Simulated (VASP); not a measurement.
Runs of VASP 6.6.1 on Ba3Ta. The structure is that of space group Pm-3m (No. 221), or close to it. The cells are those of the table. 

```csv
task,cell,k mesh,cutoff (eV),gap on the mesh (eV),pressure (GPa),relaxed volume (Å³/atom)
single point,"a = 5.399 Å, 4 atoms",10 × 10 × 10,520,none,0.5,-
single point,"a = 5.406, b = 5.406, c = 5.377 Å, 4 atoms",4 × 4 × 4,520,none,0.5,-
relaxation of cell and atoms,"relaxed from a = 5.396 Å, 4 atoms",10 × 10 × 10,600,none,0.0,40.34
relaxation of cell and atoms,"relaxed from a = 5.003, b = 5.003, c = 4.952 Å, 4 atoms",4 × 4 × 4,600,none,-0.1,(a)
```

Alike in all rows: level PBE; potentials or basis VASP PAW PBE potentials, release 64 (Ba_sv, Ta_pv); no spin polarisation; smearing gaussian 0.1 eV.

Problem. Estimate the missing entries.

Solution. (a) 40.46.

Caveats: spin-orbit coupling is left out, which moves the levels of the heavy elements; the volume moved by over 15 % at a fixed basis, so the end points are rough (at least some runs).

A k mesh can miss the band edges, and the runs leave out spin-orbit coupling on Ba, Ta.

A gap of «none» marks levels without a gap at the run's occupations.

Wall-clock times with 4 atoms in the input: PBE single point (2 runs), 32 s to 2 min each; PBE cell relaxation (2 runs), 2 to 11 min each. They ran on one MPI rank of Intel Xeon 6975P-C (Granite Rapids). Launch command: `mpirun -np 1 vasp_std > vasp.out`. Each time covers all that its run computed. The hosts were shared with other jobs, which can slow a run.
